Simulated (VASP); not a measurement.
# FeO (R-3m) in VASP: a series of runs

The runs below take FeO through single point, with PBE.

Everything below comes from runs of VASP 6.6.1. Logs are shortened: lines on timing, memory, paths and dates and some standing lists are left out, and cuts for length are marked.

### Step 1. The cell of the first run

It takes space group R-3m (No. 166, trigonal). Conventional cell: a = 3.035 Å, b = 3.035 Å, c = 7.547 Å, α = 90.00°, β = 90.00°, γ = 120.00°. Fe (site symmetry -3m) has 6 O at 2.16 Å within 2.9 Å. Within 2.9 Å of O (site symmetry -3m) lie 6 Fe at 2.16 Å.

### Step 2. Single point, PBE, collinear spin, ferromagnetic start

INCAR

```
PREC = Accurate ; ENCUT = 700
EDIFF = 1E-6 ; ISMEAR = -1
SIGMA = 0.05 ; LREAL = False
LASPH = True ; NELM = 200
ALGO = Normal ; ISIF = 2
LWAVE = False ; LCHARG = True
ISPIN = 2 ; MAGMOM = 4.5 0
LORBIT = 11 ; NUPDOWN = 4.5
LMAXMIX = 4 ; GGA = PE
LELF = True ; LVHAR = True
NBANDS = 22 ; GGA_COMPAT = False
```

KPOINTS

```
regular mesh
0
Gamma
  9 9 9
```

POSCAR

```
FeO
1.0
    1.5176821100      0.8762341800      2.5157945800
   -1.5176821100      0.8762341800      2.5157945800
    0.0000000000     -1.7524683500      2.5157945800
Fe O
1 1
Direct
    0.0000000000      0.0000000000      0.0000000000
    0.5000000000      0.5000000000      0.5000000000
```

Potentials or basis: VASP PAW PBE potentials, release 64 (Fe_sv, O).

Started as:

```bash
> cat potpaw_PBE.64/Fe_sv/POTCAR potpaw_PBE.64/O/POTCAR > POTCAR
> mpirun -np 1 vasp_std > vasp.out
```

OUTCAR:

```text
PREC = Accurate
   ENCUT = 700
   EDIFF = 1E-6
   ISMEAR = -1
   LREAL = False
   LASPH = True
   NELM = 200
   ISIF = 2
   ISPIN = 2
   LORBIT = 11
   NUPDOWN = 4.5
   GGA = PE

 ion  position               nearest neighbor table
   1  0.000  0.000  0.000-   2 2.16   2 2.16   2 2.16   2 2.16   2 2.16   2 2.16
   2  0.500  0.500  0.500-   1 2.16   1 2.16   1 2.16   1 2.16   1 2.16   1 2.16

  LATTYP: Found a trigonal (rhomboedric) cell.
 ALAT       =     3.0660019070
 COS(alpha) =     0.5099427872

  Lattice vectors:

 A1 = (   1.5176821100,   0.8762341800,   2.5157945800)
 A2 = (  -1.5176821100,   0.8762341800,   2.5157945800)
 A3 = (   0.0000000000,  -1.7524683500,   2.5157945800)

Analysis of symmetry for initial positions (statically):
=====================================================================
 Subroutine PRICEL returns:
 Original cell was already a primitive cell.

 Routine SETGRP: Setting up the symmetry group for a
 trigonal (rhombohedral) supercell.

 Subroutine GETGRP returns: Found 12 space group operations
 (whereof 12 operations were pure point group operations)
 out of a pool of 12 trial point group operations.

The static configuration has the point symmetry D_3d.

Analysis of symmetry for dynamics (positions and initial velocities):
=====================================================================
 Subroutine PRICEL returns:
 Original cell was already a primitive cell.

 Routine SETGRP: Setting up the symmetry group for a
 trigonal (rhombohedral) supercell.

 Subroutine GETGRP returns: Found 12 space group operations
 (whereof 12 operations were pure point group operations)
 out of a pool of 12 trial point group operations.

The dynamic configuration has the point symmetry D_3d.

Analysis of structural, dynamic, and magnetic symmetry:
=====================================================================
 Subroutine PRICEL returns:
 Original cell was already a primitive cell.

 Routine SETGRP: Setting up the symmetry group for a
 trigonal (rhombohedral) supercell.

 Subroutine GETGRP returns: Found 12 space group operations
 (whereof 12 operations were pure point group operations)
 out of a pool of 12 trial point group operations.

The overall configuration has the point symmetry D_3d.

 Subroutine INISYM returns: Found 12 space group operations
 (whereof 12 operations are pure point group operations),
 and found     1 'primitive' translations

----------------------------------------------------------------------------------------

                                     Primitive cell

  volume of cell :      20.0737

  direct lattice vectors                    reciprocal lattice vectors
     1.517682110  0.876234180  2.515794580     0.329449755  0.190207905  0.132496244
    -1.517682110  0.876234180  2.515794580    -0.329449755  0.190207905  0.132496244
     0.000000000 -1.752468350  2.515794580     0.000000000 -0.380415809  0.132496245

  length of vectors
     3.066001907  3.066001907  3.066001906     0.402829298  0.402829298  0.402829297

  position of ions in fractional coordinates (direct lattice)
     0.000000000  0.000000000  0.000000000
     0.500000000  0.500000000  0.500000000

  ion indices of the primitive-cell ions
   primitive index   ion index
                 1           1
                 2           2

----------------------------------------------------------------------------------------

 KPOINTS: regular mesh

Automatic generation of k-mesh.
 Grid dimensions read from file:
 generate k-points for:    9    9    9

 Generating k-lattice:

  Cartesian coordinates                     Fractional coordinates (reciprocal lattice)
     0.036605528  0.021134212  0.014721805     0.111111111  0.000000000 -0.000000000
    -0.036605528  0.021134212  0.014721805     0.000000000  0.111111111 -0.000000000
     0.000000000 -0.042268423  0.014721805     0.000000000  0.000000000  0.111111111

  Length of vectors
     0.044758811  0.044758811  0.044758811

  Shift w.r.t. Gamma in fractional coordinates (k-lattice)
     0.000000000  0.000000000  0.000000000

 Subroutine IBZKPT returns following result:
 ===========================================

 Found     85 irreducible k-points:

 Following reciprocal coordinates:
            Coordinates               Weight
  0.000000  0.000000  0.000000      1.000000
  0.111111  0.000000  0.000000      6.000000
  0.222222 -0.000000  0.000000      6.000000
  0.333333  0.000000  0.000000      6.000000
  0.444444 -0.000000  0.000000      6.000000
  0.111111  0.111111  0.000000      6.000000
[... 16 lines left out ...]
 -0.333333  0.333333  0.000000      6.000000
  0.444444  0.444444  0.000000      6.000000
 [... further k-points ...]
   k-points           NKPTS =     85   k-points in BZ     NKDIM =     85   number of bands    NBANDS=     22
   number of dos      NEDOS =    301   number of ions     NIONS =      2
   total plane-waves  NPLWV =  21952
   dimension x,y,z NGX =    28 NGY =   28 NGZ =   28
   dimension x,y,z NGXF=    56 NGYF=   56 NGZF=   56
   ions per type =               1   1
   NGX,Y,Z   is equivalent  to a cutoff of  15.18, 15.18, 15.18 a.u.
   NGXF,Y,Z  is equivalent  to a cutoff of  30.36, 30.36, 30.36 a.u.
 SYSTEM =  unknown system
   PREC   = accura    normal or accurate (medium, high low for compatibility)
   ISTART =      0    job   : 0-new  1-cont  2-samecut
   ICHARG =      2    charge: 1-file 2-atom 10-const
   ISPIN  =      2    spin polarized calculation?
   LNONCOLLINEAR =      F non collinear calculations
   LSORBIT =      F    spin-orbit coupling
   LASPH  =      T    aspherical Exc in radial PAW
   ENCUT  =  700.0 eV  51.45 Ry    7.17 a.u.   6.61  6.61  6.61*2*pi/ulx,y,z
   NELM   =    200;   NELMIN=  2; NELMDL= -5     # of ELM steps
   EDIFF  = 0.1E-05   stopping-criterion for ELM
   LREAL  =      F    real-space projection
   EDIFFG = 0.1E-04   stopping-criterion for IOM
   NSW    =      0    number of steps for IOM
   IBRION =     -1    ionic relax: 0-MD 1-quasi-New 2-CG
   NFREE  =      0    steps in history (QN), initial steepest desc. (CG)
   ISIF   =      2    stress and relaxation
   ISYM   =      2    0-nonsym 1-usesym 2-fastsym
   POTIM  = 0.5000    time-step for ionic-motion
   TEBEG  =    0.0;   TEEND  =   0.0 temperature during run
   PSTRESS=    0.0 pullay stress
   NELECT =      22.0000    total number of electrons
   NUPDOWN=       4.5000    fix difference up-down
   EMIN   =  10.00;   EMAX   =-10.00  energy-range for DOS
   EFERMI =   0.00;   METHOD = LEGACY
   ISMEAR =    -1;   SIGMA  =   0.05  broadening in eV -4-tet -1-fermi 0-gaus
   EFERMI_NEDOS =   21; number of points for ismear=-14 and -15
   IALGO  =     38    algorithm
   IMIX   =      4    mixing-type and parameters
     AMIX     =   0.40;   BMIX     =  1.00
     AMIX_MAG =   1.60;   BMIX_MAG =  1.00
  volume/ion in A,a.u.               =      10.04        67.73
  Fermi-wavevector in a.u.,A,eV,Ry     =   1.687874  3.189619 38.761872  2.848917
  Thomas-Fermi vector in A             =   2.770281
   LORBIT       =     11    0 simple, 1 ext, 2 COOP (PROOUT), +10 PAW based schemes
   GGA     = PE    functional components
   LHFCALC =     F    Hartree Fock is set to
   AEXX    =    0.0000 exact exchange contribution
   IVDW    =     0    specifies the selected vdW correction
   LEPSILON=     F    determine dielectric tensor
   LRPA    =     F    only Hartree local field effects (RPA)
 spin polarized calculation
  energy-cutoff  :      700.00
  volume of cell :       20.07
 maximum number of plane-waves:       875
   NGX = 13   NGY = 13   NGZ = 13

 number of electron      21.9999993 magnetization       4.4999997

 Free energy of the ion-electron system (eV)
  ---------------------------------------------------
  ext. energy  EPLUGINS =         0.00000000
  ---------------------------------------------------
  free energy    TOTEN  =       -14.22045698 eV

  energy without entropy =      -14.20712376  energy(sigma->0) =      -14.21379037

 E-fermi :   9.3024     XC(G=0): -12.5707

 val. band max:       13.9151941819   @ k =   0.4444   0.3333   0.3333
 cond. band min:       9.3092976298   @ k =   0.2222   0.1111   0.1111
 fundamental gap:     -4.6058965521
 Fermi energy:        13.9451433571

 spin component 1

 k-point     1 :       0.0000    0.0000    0.0000
  band No.  band energies     occupation
      1     -80.9247      1.00000
      2     -46.9246      1.00000
      3     -46.9191      1.00000
      4     -46.9191      1.00000
      5     -11.0227      1.00000
      6       5.2207      1.00000
[... 14 lines left out ...]
     21      30.1119      0.00000
     22      33.1525      0.00000

 k-point     2 :       0.1111    0.0000    0.0000
  band No.  band energies     occupation
      1     -80.9241      1.00000
      2     -46.9267      1.00000
      3     -46.9234      1.00000
      4     -46.9199      1.00000
      5     -10.9001      1.00000
      6       4.5305      1.00000
[... 14 lines left out ...]
     21      31.5114      0.00000
     22      34.8635      0.00000

 k-point     3 :       0.2222   -0.0000    0.0000
  band No.  band energies     occupation
      1     -80.9226      1.00000
      2     -46.9407      1.00000
      3     -46.9264      1.00000
      4     -46.9220      1.00000
      5     -10.5726      1.00000
      6       3.0534      1.00000
[... 14 lines left out ...]
     21      34.3668      0.00000
     22      37.1575      0.00000
[... 476 lines left out ...]
 k-point    23 :      -0.3333    0.3333    0.0000
  band No.  band energies     occupation
      1     -80.9182      1.00000
      2     -46.9536      1.00000
      3     -46.9533      1.00000
      4     -46.9346      1.00000
      5      -9.7746      1.00000
      6       2.0686      1.00000
[... 14 lines left out ...]
     21      36.9300      0.00000
     22      38.4399      0.00000

 k-point    24 :       0.4444    0.4444    0.0000
  band No.  band energies     occupation
      1     -80.9181      1.00000
      2     -46.9648      1.00000
      3     -46.9409      1.00000
      4     -46.9368      1.00000
      5      -9.8994      1.00000
      6       2.2085      1.00000
[... 14 lines left out ...]
     21      39.3543      0.00000
     22      39.3824      0.00000

 [... further k-points ...]

 spin component 2

 k-point     1 :       0.0000    0.0000    0.0000
  band No.  band energies     occupation
      1     -76.5250      1.00000
      2     -42.6173      1.00000
      3     -42.6173      1.00000
      4     -42.6161      1.00000
      5     -10.2332      1.00000
      6       6.6344      1.00000
[... 14 lines left out ...]
     21      31.9959      0.00000
     22      34.4299      0.00000

 k-point     2 :       0.1111    0.0000    0.0000
  band No.  band energies     occupation
      1     -76.5243      1.00000
      2     -42.6245      1.00000
      3     -42.6183      1.00000
      4     -42.6170      1.00000
      5     -10.1085      1.00000
      6       5.7936      1.00000
[... 14 lines left out ...]
     21      33.1213      0.00000
     22      36.3292      0.00000

 k-point     3 :       0.2222   -0.0000    0.0000
  band No.  band energies     occupation
      1     -76.5224      1.00000
      2     -42.6434      1.00000
      3     -42.6208      1.00000
      4     -42.6192      1.00000
      5      -9.7753      1.00000
      6       4.2031      1.00000
[... 14 lines left out ...]
     21      35.6411      0.00000
     22      38.5433      0.00000
[... 476 lines left out ...]
 k-point    23 :      -0.3333    0.3333    0.0000
  band No.  band energies     occupation
      1     -76.5173      1.00000
      2     -42.6602      1.00000
      3     -42.6572      1.00000
      4     -42.6308      1.00000
      5      -8.9424      1.00000
      6       3.2250      1.00000
[... 14 lines left out ...]
     21      37.9299      0.00000
     22      39.5425      0.00000

 k-point    24 :       0.4444    0.4444    0.0000
  band No.  band energies     occupation
      1     -76.5172      1.00000
      2     -42.6717      1.00000
      3     -42.6391      1.00000
      4     -42.6386      1.00000
      5      -9.0571      1.00000
      6       3.0195      1.00000
[... 14 lines left out ...]
     21      39.7534      0.00000
     22      39.7636      0.00000

 [... further k-points ...]

------------------------ aborting loop because EDIFF is reached ----------------------------------------

  FORCE on cell =-STRESS in cart. coord.  units (eV):
  Direction    XX          YY          ZZ          XY          YZ          ZX
  --------------------------------------------------------------------------------------
  -------------------------------------------------------------------------------------
  Total        1.2577343      1.2577343      1.1161466      0.0000000      0.0000000     -0.0000000
  in kB      100.3857494    100.3857498     89.0849638      0.0000000      0.0000001     -0.0000000
  external PRESSURE =      96.6188210 kB  Pullay stress =       0.0000000 kB

 VOLUME and BASIS-vectors are now :
 -----------------------------------------------------------------------------
  energy-cutoff  :      700.00
  volume of cell :       20.07
      direct lattice vectors                 reciprocal lattice vectors
     1.517682110  0.876234180  2.515794580     0.329449755  0.190207905  0.132496244
    -1.517682110  0.876234180  2.515794580    -0.329449755  0.190207905  0.132496244
     0.000000000 -1.752468350  2.515794580     0.000000000 -0.380415809  0.132496245

 POSITION                                       TOTAL-FORCE (eV/Angst)
 -----------------------------------------------------------------------------------
      0.00000      0.00000      0.00000         0.000000      0.000000      0.000000
      0.00000      0.00000      3.77369        -0.000000      0.000000     -0.000000
 -----------------------------------------------------------------------------------
    total drift:                                0.000000      0.000000      0.000000

  FREE ENERGIE OF THE ION-ELECTRON SYSTEM (eV)
  ---------------------------------------------------
  free  energy   TOTEN  =       -14.2204569819 eV

  energy  without entropy=      -14.2071237577  energy(sigma->0) =      -14.21379037

 total charge

# of ion       s       p       d       tot
------------------------------------------
    1        2.128   6.008   5.405  13.541
    2        1.579   3.417   0.000   4.996
--------------------------------------------------
tot          3.707   9.425   5.405  18.537

 magnetization (x)

# of ion       s       p       d       tot
------------------------------------------
    1        0.041   0.019   3.611   3.670
    2        0.064   0.375   0.000   0.439
--------------------------------------------------
tot          0.104   0.394   3.611   4.109
```

Run time: 2.5 min. Hardware: 1 thread of Intel Xeon Platinum 8259CL at 2.50GHz (Skylake/Cascade Lake), shared host; peak memory 0.23 GiB.

What came out:

```
Free energy                                           : -14.2205 eV
Pressure                                              : 9.7 GPa
Net moment                                            : 4.50 μB per cell
Site moments                                          : Fe +3.67; O +0.44 μB
Valence electrons inside the program's atomic spheres : Fe 13.54; O 5.00
```

Caveat: the cell stands under pressure; the total moment is fixed, so each spin has its own Fermi level and the state may be an excited one; a cell with one magnetic atom can't hold antiferromagnetic order, which such compounds often take.

### Step 3. Single point, PBE, collinear spin, ferromagnetic start

This run uses another cell than the first one, of 10.44 Å³/atom.

INCAR

```
ALGO = Normal
EDIFF = 1E-6
ENCUT = 700
GGA = PE
GGA_COMPAT = False
ISIF = 2
ISMEAR = -1
ISPIN = 2
LASPH = True
LCHARG = True
LELF = True
LMAXMIX = 4
LORBIT = 11
LREAL = False
LVHAR = True
LWAVE = False
MAGMOM = 3 0
NBANDS = 22
NELM = 200
PREC = Accurate
SIGMA = 0.05
```

KPOINTS

```
k-points
0
Gamma
  11 11 11
```

POSCAR

```
FeO
1.0
    1.5376539018      0.8877648994      2.5489009368
   -1.5376539018      0.8877648994      2.5489009368
    0.0000000000     -1.7755297887      2.5489009368
Fe O
1 1
Direct
    0.0000000000      0.0000000000      0.0000000000
    0.5000000000      0.5000000000      0.5000000000
```

Potentials or basis: VASP PAW PBE potentials, release 64 (Fe_sv, O).

Started as:

```bash
> cat potpaw_PBE.64/Fe_sv/POTCAR potpaw_PBE.64/O/POTCAR > POTCAR
> mpirun -np 1 vasp_std > vasp.out
```

Wall time 9.7 min (1 thread of Intel Xeon Platinum 8375C at 2.90GHz (Ice Lake), shared host); peak memory 0.28 GiB.

The run converged. Its results:

```
Free energy                                           : -15.0222 eV
Pressure                                              : -8.3 GPa
Band gap on the k mesh                                : zero (filled and empty bands overlap)
Net moment                                            : 4.00 μB per cell
Site moments                                          : Fe +3.48; O +0.29 μB
Valence electrons inside the program's atomic spheres : Fe 13.60; O 4.97
```

Stress tensor (GPa, compression positive):
```
-7.93  0.00  0.00
 0.00 -7.93  0.00
 0.00  0.00 -8.89
```

Levels at points of the mesh, in eV from the Fermi level:
Spin up:
| k point | band 9 | band 10 | band 11 | band 12 | band 13 | band 14 | band 15 | band 16 | band 17 | band 18 |
| --- | --- | --- | --- | --- | --- | --- | --- | --- | --- | --- |
| (0.00, 0.00, 0.00) | -3.79 | -3.70 | -3.70 | -3.67 | -3.67 | -0.21 | 15.10 | 16.36 | 16.74 | 16.74 |
Spin down:
```
           k point  band 5  band 6  band 7  band 8  band 9  band 10  band 11  band 12  band 13  band 14
(0.00, 0.00, 0.00)  -19.94   -3.26   -3.17   -3.17   -0.74    -0.66    -0.66     0.24     0.24     0.58
```

Caveat: the cell stands under tension; a cell with one magnetic atom can't hold antiferromagnetic order, which such compounds often take; semilocal functionals often make such compounds metallic where correlation or magnetic order opens a gap, which also shifts bond lengths. With open d or f shells a metallic result of PBE can be an artefact of self-interaction; +U or a hybrid may open a gap.
